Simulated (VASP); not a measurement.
# GaF (F-43m) in VASP: further runs

Aim: see how the results for GaF move with the level of theory and the settings. Levels: r2SCAN0, r2SCANh, B3LYP, PBE0. Tasks: single point, relaxation of cell and atoms.

All numbers are computed with VASP 6.6.1; they aren't measurements. Logs are shortened: lines on timing, memory, paths and dates and some standing lists are left out, and cuts for length are marked.

### Step 1. The cell of the first run

It takes space group F-43m (No. 216, cubic). Conventional cell: a = 5.692 Å, b = 5.692 Å, c = 5.692 Å, α = 90.00°, β = 90.00°, γ = 90.00°. Ga (site symmetry -43m) has 4 F at 2.46 Å within 3.3 Å. Within 3.3 Å of F (site symmetry -43m) lie 4 Ga at 2.46 Å.

### Step 2. Single point, r2SCAN0

The input, POSCAR:

```
GaF
1.0
    0.0000000000      2.8462400000      2.8462400000
    2.8462400000      0.0000000000      2.8462400000
    2.8462400000      2.8462400000      0.0000000000
Ga F
1 1
Direct
    0.2500000000      0.2500000000      0.2500000000
    0.0000000000      0.0000000000      0.0000000000
```

The input, INCAR.step1:

```
SYSTEM = GaF
PREC     = Accurate       ! precision mode
ENCUT    = 520            ! plane-wave cutoff, eV
EDIFF    = 1E-5           ! SCF threshold, eV
ISMEAR   = -1             ! smearing method
SIGMA    = 0.05           ! smearing width, eV
LREAL    = .FALSE.        ! projectors in reciprocal space
LASPH    = .TRUE.         ! aspherical terms in the spheres
NELM     = 100            ! most SCF steps
ALGO     = Normal         ! electronic algorithm
ISIF     = 2              ! what is computed and relaxed
LWAVE    = .TRUE.         ! write WAVECAR
LCHARG   = .FALSE.        ! write CHGCAR
GGA      = PE             ! functional
NBANDS   = 17             ! bands
```

The input, INCAR.step2:

```
SYSTEM = GaF
PREC     = Accurate       ! precision mode
ENCUT    = 520            ! plane-wave cutoff, eV
EDIFF    = 1E-6           ! SCF threshold, eV
ISMEAR   = -1             ! smearing method
SIGMA    = 0.05           ! smearing width, eV
LREAL    = .FALSE.        ! projectors in reciprocal space
LASPH    = .TRUE.         ! aspherical terms in the spheres
NELM     = 100            ! most SCF steps
ALGO     = Normal         ! electronic algorithm
ISIF     = 2              ! what is computed and relaxed
LWAVE    = .FALSE.        ! write WAVECAR
LCHARG   = .FALSE.        ! write CHGCAR
METAGGA  = R2SCAN         ! meta-GGA
LHFCALC  = .TRUE.         ! exact exchange
AEXX     = 0.25           ! exact-exchange fraction
LMIXTAU  = .TRUE.       
PRECFOCK = Normal       
ISTART   = 1            
NBANDS   = 17             ! bands
```

The input, KPOINTS:

```
regular mesh
0
G
  4 4 4
  0 0 0
```

Potentials or basis: VASP PAW PBE potentials, release 64 (Ga_d, F).

Command:

```console
cat potpaw_PBE.64/Ga_d/POTCAR potpaw_PBE.64/F/POTCAR > POTCAR
cp INCAR.step1 INCAR
mpirun -np 1 vasp_std > vasp.out
cp INCAR.step2 INCAR
mpirun -np 1 vasp_std > vasp.out
```

OUTCAR:

```text
SYSTEM = GaF
   PREC = Accurate
   ENCUT = 520
   EDIFF = 1E-6
   ISMEAR = -1
   LREAL = .FALSE.
   LASPH = .TRUE.
   NELM = 100
   ISIF = 2
   METAGGA = R2SCAN
   LHFCALC = .TRUE.
   AEXX = 0.25
   PRECFOCK = Normal
   ISTART = 1

 ion  position               nearest neighbor table
   1  0.250  0.250  0.250-
   2  0.000  0.000  0.000-

  LATTYP: Found a face centered cubic cell.
 ALAT       =     5.6924800000

  Lattice vectors:

 A1 = (   0.0000000000,   2.8462400000,   2.8462400000)
 A2 = (   2.8462400000,   0.0000000000,   2.8462400000)
 A3 = (   2.8462400000,   2.8462400000,   0.0000000000)

Analysis of symmetry for initial positions (statically):
=====================================================================
 Subroutine PRICEL returns:
 Original cell was already a primitive cell.

 Routine SETGRP: Setting up the symmetry group for a
 face centered cubic supercell.

 Subroutine GETGRP returns: Found 24 space group operations
 (whereof 24 operations were pure point group operations)
 out of a pool of 48 trial point group operations.

The static configuration has the point symmetry T_d .

Analysis of symmetry for dynamics (positions and initial velocities):
=====================================================================
 Subroutine PRICEL returns:
 Original cell was already a primitive cell.

 Routine SETGRP: Setting up the symmetry group for a
 face centered cubic supercell.

 Subroutine GETGRP returns: Found 24 space group operations
 (whereof 24 operations were pure point group operations)
 out of a pool of 48 trial point group operations.

The dynamic configuration has the point symmetry T_d .

 Subroutine INISYM returns: Found 24 space group operations
 (whereof 24 operations are pure point group operations),
 and found     1 'primitive' translations

----------------------------------------------------------------------------------------

                                     Primitive cell

  volume of cell :      46.1152

  direct lattice vectors                    reciprocal lattice vectors
     0.000000000  2.846240000  2.846240000    -0.175670358  0.175670358  0.175670358
[... 70 lines left out ...]
   LREAL  =      F    real-space projection
   EDIFFG = 0.1E-04   stopping-criterion for IOM
   NSW    =      0    number of steps for IOM
   IBRION =     -1    ionic relax: 0-MD 1-quasi-New 2-CG
   NFREE  =      0    steps in history (QN), initial steepest desc. (CG)
   ISIF   =      2    stress and relaxation
   ISYM   =      3    0-nonsym 1-usesym 2-fastsym
   POTIM  = 0.5000    time-step for ionic-motion
   TEBEG  =    0.0;   TEEND  =   0.0 temperature during run
   PSTRESS=    0.0 pullay stress
   NELECT =      20.0000    total number of electrons
   NUPDOWN=      -1.0000    fix difference up-down
   EMIN   =  10.00;   EMAX   =-10.00  energy-range for DOS
   EFERMI =   0.00;   METHOD = LEGACY
   ISMEAR =    -1;   SIGMA  =   0.05  broadening in eV -4-tet -1-fermi 0-gaus
   EFERMI_NEDOS =   21; number of points for ismear=-14 and -15
   IALGO  =     38    algorithm
   IMIX   =      1    mixing-type and parameters
     AMIX     =   0.40;   BMIX     =  1.00
     AMIX_MAG =   1.60;   BMIX_MAG =  1.00
  volume/ion in A,a.u.               =      23.06       155.60
  Fermi-wavevector in a.u.,A,eV,Ry     =   1.239186  2.341723 20.892875  1.535583
  Thomas-Fermi vector in A             =   2.373680
   LORBIT       =      0    0 simple, 1 ext, 2 COOP (PROOUT), +10 PAW based schemes
   METAGGA = R2SCAN    functional components
   LHFCALC =     T    Hartree Fock is set to
   PRECFOCK=normal    Normal, Fast or Accurate (Low or Medium for compatibility)
   ENCUT4O =  -1.0   cutoff for four orbital integrals eV
   NKREDX  =     1    reduce k-point grid by
   NKREDY  =     1    reduce k-point grid by
   NKREDZ  =     1    reduce k-point grid by
   AEXX    =    0.2500 exact exchange contribution
   HFSCREEN=    0.0000 screening length (either q_TF or 0.3 A-1)
   HFSCREENC=   0.0000 screening length for correlation (either q_TF or 0.3 A-1)
   ENCUTFOCK=  -1.0 apply spherical cutoff to Coloumb kernel
   IVDW    =     0    specifies the selected vdW correction
   LEPSILON=     F    determine dielectric tensor
   LRPA    =     F    only Hartree local field effects (RPA)
 non-spin polarized calculation
  energy-cutoff  :      520.00
  volume of cell :       46.12
 maximum number of plane-waves:      1245
 NGX is ok and might be reduce to    30

 number of electron      19.9999995 magnetization

 Free energy of the ion-electron system (eV)
  ---------------------------------------------------
  ext. energy  EPLUGINS =         0.00000000
  ---------------------------------------------------
  free energy    TOTEN  =       -17.43393245 eV

  energy without entropy =      -17.43393245  energy(sigma->0) =      -17.43393245

 E-fermi :  -0.1177     XC(G=0):  -6.6958

 val. band max:       -1.2137155810   @ k =  -0.2500   0.5000   0.2500
 cond. band min:       2.7469598362   @ k =   0.5000   0.5000   0.0000
 fundamental gap:      3.9606754171
 Fermi energy:        -0.1177377967

 k-point     1 :       0.0000    0.0000    0.0000
  band No.  band energies     occupation
      1     -26.3821      2.00000
      2     -17.4034      2.00000
      3     -17.4034      2.00000
      4     -17.4034      2.00000
      5     -17.3769      2.00000
      6     -17.3769      2.00000
[... 137 lines left out ...]
      4     -17.3755      2.00000
      5     -17.3741      2.00000
      6     -17.3529      2.00000
[... 9 lines left out ...]
     16      14.5741      0.00000
     17      16.7289      0.00000

------------------------ aborting loop because EDIFF is reached ----------------------------------------

  FORCE on cell =-STRESS in cart. coord.  units (eV):
  Direction    XX          YY          ZZ          XY          YZ          ZX
  --------------------------------------------------------------------------------------
  -------------------------------------------------------------------------------------
  Total       -0.3595708     -0.3595708     -0.3595708      0.0000000      0.0000000      0.0000000
  in kB      -12.4925307    -12.4925307    -12.4925307      0.0000000      0.0000000      0.0000000
  external PRESSURE =     -12.4925307 kB  Pullay stress =       0.0000000 kB

 VOLUME and BASIS-vectors are now :
 -----------------------------------------------------------------------------
  energy-cutoff  :      520.00
  volume of cell :       46.12
      direct lattice vectors                 reciprocal lattice vectors
     0.000000000  2.846240000  2.846240000    -0.175670358  0.175670358  0.175670358
     2.846240000  0.000000000  2.846240000     0.175670358 -0.175670358  0.175670358
     2.846240000  2.846240000  0.000000000     0.175670358  0.175670358 -0.175670358

 POSITION                                       TOTAL-FORCE (eV/Angst)
 -----------------------------------------------------------------------------------
      1.42312      1.42312      1.42312        -0.000000     -0.000000     -0.000000
      0.00000      0.00000      0.00000         0.000000      0.000000      0.000000
 -----------------------------------------------------------------------------------
    total drift:                               -0.000147     -0.000042     -0.000079

  FREE ENERGIE OF THE ION-ELECTRON SYSTEM (eV)
  ---------------------------------------------------
  free  energy   TOTEN  =       -17.4339324518 eV

  energy  without entropy=      -17.4339324517  energy(sigma->0) =      -17.43393245
```

OSZICAR.step1:

```text
N       E                     dE             d eps       ncg     rms          rms(c)
DAV:   1     0.122767906116E+03    0.12277E+03   -0.95783E+03   272   0.165E+03
DAV:   2     0.178368067688E+01   -0.12098E+03   -0.11403E+03   336   0.333E+02
DAV:   3    -0.855638068583E+01   -0.10340E+02   -0.10307E+02   284   0.883E+01
DAV:   4    -0.870587225112E+01   -0.14949E+00   -0.14944E+00   335   0.117E+01
DAV:   5    -0.870772722011E+01   -0.18550E-02   -0.18549E-02   330   0.123E+00    0.591E+00
DAV:   6    -0.759261615314E+01    0.11151E+01   -0.49526E+00   371   0.163E+01    0.242E+00
DAV:   7    -0.755476783103E+01    0.37848E-01   -0.28419E-01   279   0.380E+00    0.106E+00
DAV:   8    -0.753819796698E+01    0.16570E-01   -0.75719E-02   295   0.247E+00    0.318E-01
DAV:   9    -0.753744164391E+01    0.75632E-03   -0.51904E-03   315   0.560E-01    0.948E-02
DAV:  10    -0.753835441261E+01   -0.91277E-03   -0.10397E-03   274   0.210E-01    0.410E-02
DAV:  11    -0.753831833985E+01    0.36073E-04   -0.12401E-04   302   0.887E-02    0.733E-03
DAV:  12    -0.753832756291E+01   -0.92231E-05   -0.18645E-05   268   0.322E-02
   1 F= -.75383276E+01 E0= -.75383276E+01  d E =-.106248E-09
```

Run time: 7.1 min. Hardware: 1 thread of Intel Xeon Platinum 8488C (Sapphire Rapids), shared host; peak memory 0.18 GiB.

Results:

```yaml
Free_energy: -17.4339 eV
Pressure: -1.2 GPa
Band_gap_on_the_k_mesh: 3.96 eV
```

Levels at points of the mesh, in eV from the valence-band top:
```tsv
k point	band 8	band 9	band 10	band 11	band 12	band 13
(0.00, 0.00, 0.00)	-4.30	-4.30	-4.19	8.76	8.76	8.76
(0.50, 0.00, 0.00)	-4.44	-4.44	-1.09	4.40	8.65	8.65
(0.50, 0.50, 0.00)	-4.70	-4.70	0.00	3.96	8.25	8.25
```

Caveat: the k points lie up to 0.48 Å⁻¹ apart; the PAW data sets were made with another functional, which shifts forces and pressure a little. A k mesh can miss the band edges.

### Step 3. Single point, r2SCANh

POSCAR is that of step 2.

The input, INCAR.step1:

```
SYSTEM = GaF
PREC = Accurate
ENCUT = 520
EDIFF = 1E-5
ISMEAR = -1
SIGMA = 0.05
LREAL = .FALSE.
LASPH = .TRUE.
NELM = 60
ALGO = Normal
ISIF = 2
LWAVE = .TRUE.
GGA = PE
NBANDS = 17
```

The input, INCAR.step2:

```
SYSTEM = GaF
PREC = Accurate
ENCUT = 520
EDIFF = 1E-6
ISMEAR = -1
SIGMA = 0.05
LREAL = .FALSE.
LASPH = .TRUE.
NELM = 60
ALGO = Normal
ISIF = 2
LWAVE = .FALSE.
LCHARG = .TRUE.
METAGGA = R2SCAN
LHFCALC = .TRUE.
AEXX = 0.1
LMIXTAU = .TRUE.
PRECFOCK = Normal
LELF = .TRUE.
LVHAR = .TRUE.
ISTART = 1
NBANDS = 17
```

The input, KPOINTS:

```
Automatic mesh
0
G
  4 4 4
  0 0 0
```

Potentials or basis: VASP PAW PBE potentials, release 64 (Ga_d, F).

Command:

```console
cat potpaw_PBE.64/Ga_d/POTCAR potpaw_PBE.64/F/POTCAR > POTCAR
cp INCAR.step1 INCAR
mpirun -np 1 vasp_std > vasp.out
cp INCAR.step2 INCAR
mpirun -np 1 vasp_std > vasp.out
```

OUTCAR:

```text
SYSTEM = GaF
   PREC = Accurate
   ENCUT = 520
   EDIFF = 1E-6
   ISMEAR = -1
   LREAL = .FALSE.
   LASPH = .TRUE.
   NELM = 60
   ISIF = 2
   METAGGA = R2SCAN
   LHFCALC = .TRUE.
   AEXX = 0.1
   PRECFOCK = Normal
   ISTART = 1

 ion  position               nearest neighbor table
   1  0.250  0.250  0.250-
   2  0.000  0.000  0.000-

  LATTYP: Found a face centered cubic cell.
 ALAT       =     5.6924800000

  Lattice vectors:
[... 334 lines left out ...]
     16      13.9933      0.00000
     17      16.2021      0.00000

------------------------ aborting loop because EDIFF is reached ----------------------------------------

  FORCE on cell =-STRESS in cart. coord.  units (eV):
  Direction    XX          YY          ZZ          XY          YZ          ZX
  --------------------------------------------------------------------------------------
  -------------------------------------------------------------------------------------
  Total       -0.4083450     -0.4083450     -0.4083450      0.0000000     -0.0000000     -0.0000000
  in kB      -14.1870877    -14.1870877    -14.1870877      0.0000000     -0.0000000     -0.0000000
  external PRESSURE =     -14.1870877 kB  Pullay stress =       0.0000000 kB

 VOLUME and BASIS-vectors are now :
 -----------------------------------------------------------------------------
  energy-cutoff  :      520.00
  volume of cell :       46.12
      direct lattice vectors                 reciprocal lattice vectors
     0.000000000  2.846240000  2.846240000    -0.175670358  0.175670358  0.175670358
     2.846240000  0.000000000  2.846240000     0.175670358 -0.175670358  0.175670358
     2.846240000  2.846240000  0.000000000     0.175670358  0.175670358 -0.175670358

 POSITION                                       TOTAL-FORCE (eV/Angst)
 -----------------------------------------------------------------------------------
      1.42312      1.42312      1.42312         0.000000     -0.000000     -0.000000
      0.00000      0.00000      0.00000        -0.000000      0.000000      0.000000
 -----------------------------------------------------------------------------------
    total drift:                               -0.000199     -0.000053     -0.000103

  FREE ENERGIE OF THE ION-ELECTRON SYSTEM (eV)
  ---------------------------------------------------
  free  energy   TOTEN  =       -17.2669449772 eV

  energy  without entropy=      -17.2669449771  energy(sigma->0) =      -17.26694498
```

OUTCAR.step1:

```text
SYSTEM = GaF
   PREC = Accurate
   ENCUT = 520
   EDIFF = 1E-5
   ISMEAR = -1
   LREAL = .FALSE.
[... 363 lines left out ...]
      1.42312      1.42312      1.42312        -0.000000     -0.000000     -0.000000
      0.00000      0.00000      0.00000         0.000000      0.000000      0.000000
 -----------------------------------------------------------------------------------
    total drift:                                0.000000      0.000000     -0.000000

  FREE ENERGIE OF THE ION-ELECTRON SYSTEM (eV)
  ---------------------------------------------------
  free  energy   TOTEN  =        -7.5383275629 eV

  energy  without entropy=       -7.5383275628  energy(sigma->0) =       -7.53832756
```

OSZICAR.step1:

```text
N       E                     dE             d eps       ncg     rms          rms(c)
DAV:   1     0.122767906116E+03    0.12277E+03   -0.95783E+03   272   0.165E+03
DAV:   2     0.178368067688E+01   -0.12098E+03   -0.11403E+03   336   0.333E+02
DAV:   3    -0.855638068583E+01   -0.10340E+02   -0.10307E+02   284   0.883E+01
DAV:   4    -0.870587225112E+01   -0.14949E+00   -0.14944E+00   335   0.117E+01
DAV:   5    -0.870772722011E+01   -0.18550E-02   -0.18549E-02   330   0.123E+00    0.591E+00
DAV:   6    -0.759261615314E+01    0.11151E+01   -0.49526E+00   371   0.163E+01    0.242E+00
DAV:   7    -0.755476783103E+01    0.37848E-01   -0.28419E-01   279   0.380E+00    0.106E+00
DAV:   8    -0.753819796698E+01    0.16570E-01   -0.75719E-02   295   0.247E+00    0.318E-01
DAV:   9    -0.753744164391E+01    0.75632E-03   -0.51904E-03   315   0.560E-01    0.948E-02
DAV:  10    -0.753835441261E+01   -0.91277E-03   -0.10397E-03   274   0.210E-01    0.410E-02
DAV:  11    -0.753831833985E+01    0.36073E-04   -0.12401E-04   302   0.887E-02    0.733E-03
DAV:  12    -0.753832756291E+01   -0.92231E-05   -0.18645E-05   268   0.322E-02
   1 F= -.75383276E+01 E0= -.75383276E+01  d E =-.106248E-09
```

It took 5.4 min on 1 thread of Intel Xeon Platinum 8488C (Sapphire Rapids), shared host; peak memory 0.18 GiB.

Results:

```yaml
Free_energy: -17.2669 eV
Pressure: -1.4 GPa
Band_gap_on_the_k_mesh: 3.05 eV (least direct gap 3.06 eV)
```

Caveat: the k points lie up to 0.48 Å⁻¹ apart; the PAW data sets were made with another functional, which shifts forces and pressure a little. A k mesh can miss the band edges.

### Step 4. Single point, B3LYP

This run uses another cell than the first one, of 23.81 Å³/atom.

The input, POSCAR:

```
GaF
1.0
    0.0000000000      2.8769313903      2.8769313903
    2.8769313903      0.0000000000      2.8769313903
    2.8769313903      2.8769313903      0.0000000000
Ga F
1 1
Direct
    0.2500000000      0.2500000000      0.2500000000
    0.0000000000      0.0000000000      0.0000000000
```

The input, INCAR.step1:

```
SYSTEM = GaF
ALGO = Normal
EDIFF = 1E-5
ENCUT = 520
GGA = PE
ISIF = 2
ISMEAR = -1
LASPH = .True.
LCHARG = .False.
LREAL = .False.
LWAVE = .True.
NBANDS = 17
NELM = 60
PREC = Accurate
SIGMA = 0.05
```

The input, INCAR.step2:

```
SYSTEM = GaF
AEXX = 0.2
AGGAC = 0.81
AGGAX = 0.72
ALDAC = 0.19
ALGO = Normal
EDIFF = 1E-6
ENCUT = 520
GGA = B3
ISIF = 2
ISMEAR = -1
ISTART = 1
LASPH = .True.
LCHARG = .False.
LHFCALC = .True.
LREAL = .False.
LWAVE = .False.
NBANDS = 17
NELM = 60
PREC = Accurate
PRECFOCK = Normal
SIGMA = 0.05
```

The input, KPOINTS:

```
k-points
0
Gamma
  4 4 4
  0 0 0
```

Potentials or basis: VASP PAW PBE potentials, release 64 (Ga_d, F).

Command:

```console
cat potpaw_PBE.64/Ga_d/POTCAR potpaw_PBE.64/F/POTCAR > POTCAR
cp INCAR.step1 INCAR
mpirun -np 1 vasp_std > vasp.out
cp INCAR.step2 INCAR
mpirun -np 1 vasp_std > vasp.out
```

OUTCAR:

```text
SYSTEM = GaF
   AEXX = 0.2
   EDIFF = 1E-6
   ENCUT = 520
   GGA = B3
   ISIF = 2
   ISMEAR = -1
   ISTART = 1
   LASPH = .True.
   LHFCALC = .True.
   LREAL = .False.
   NELM = 60
   PREC = Accurate
   PRECFOCK = Normal

 ion  position               nearest neighbor table
   1  0.250  0.250  0.250-
   2  0.000  0.000  0.000-

  LATTYP: Found a face centered cubic cell.
 ALAT       =     5.7538627806

  Lattice vectors:
[... 333 lines left out ...]
     16      13.8703      0.00000
     17      15.8748      0.00000

------------------------ aborting loop because EDIFF is reached ----------------------------------------

  FORCE on cell =-STRESS in cart. coord.  units (eV):
  Direction    XX          YY          ZZ          XY          YZ          ZX
  --------------------------------------------------------------------------------------
  -------------------------------------------------------------------------------------
  Total       -0.0437165     -0.0437165     -0.0437165      0.0000000     -0.0000000      0.0000000
  in kB       -1.4707448     -1.4707448     -1.4707448      0.0000000     -0.0000000      0.0000000
  external PRESSURE =      -1.4707448 kB  Pullay stress =       0.0000000 kB

 VOLUME and BASIS-vectors are now :
 -----------------------------------------------------------------------------
  energy-cutoff  :      520.00
  volume of cell :       47.62
      direct lattice vectors                 reciprocal lattice vectors
     0.000000000  2.876931390  2.876931390    -0.173796289  0.173796289  0.173796289
     2.876931390  0.000000000  2.876931390     0.173796289 -0.173796289  0.173796289
     2.876931390  2.876931390  0.000000000     0.173796289  0.173796289 -0.173796289

 POSITION                                       TOTAL-FORCE (eV/Angst)
 -----------------------------------------------------------------------------------
      1.43847      1.43847      1.43847         0.000000      0.000000     -0.000000
      0.00000      0.00000      0.00000        -0.000000     -0.000000      0.000000
 -----------------------------------------------------------------------------------
    total drift:                               -0.000028     -0.000023     -0.000026

  FREE ENERGIE OF THE ION-ELECTRON SYSTEM (eV)
  ---------------------------------------------------
  free  energy   TOTEN  =        -9.2663812154 eV

  energy  without entropy=       -9.2663812154  energy(sigma->0) =       -9.26638122
```

It took 5.8 min on 1 thread of Intel Xeon Platinum 8488C (Sapphire Rapids), shared host; peak memory 0.18 GiB.

What came out:

* Free energy: -9.2664 eV
* Pressure: -0.1 GPa
* Band gap on the k mesh: 3.84 eV (least direct gap 3.85 eV)

Caveat: the k points lie up to 0.47 Å⁻¹ apart; the PAW data sets were made with another functional, which shifts forces and pressure a little.

(Continued in part 2 of 2.)
